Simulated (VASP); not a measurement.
A run of VASP 6.6.1:

File INCAR:

```
ALGO = Fast
EDIFF = 1E-6
ENCUT = 520
GGA = PS
ISIF = 2
ISMEAR = 0
LASPH = True
LCHARG = False
LREAL = False
LWAVE = False
NBANDS = 16
NELM = 80
PREC = Accurate
SIGMA = 0.03
```

File KPOINTS:

```
k-points
0
Gamma
  10 10 10
```

Contents of POSCAR:

```
Si
1.0
   -3.8980891428      3.8980891428      1.9186812134
    3.8980891428     -3.8980891428      1.9186812134
    3.7429429690      3.7429429690     -1.9186812134
Si
4
Direct
    0.1787304307      0.1787304307      0.3574608614
    0.8212695693      0.8212695693      0.6425391386
    0.1787304307      0.8212695693      0.0000000000
    0.8212695693      0.1787304307      0.0000000000
```

Potentials or basis: VASP PAW PBE potentials, release 64 (Si).

Run with:

```sh
$ cat potpaw_PBE.64/Si/POTCAR > POTCAR
$ mpirun -np 1 vasp_std > vasp.out
```

Hardware: 1 thread of Oxide Virtual Turin-like Processor (shared host).

Task: How long does it take, and how much memory?

Result: Wall time 14 min on 1 thread of Oxide Virtual Turin-like Processor (shared host), peak memory 0.39 GiB. Counts: scf iterations 14, k points 171.
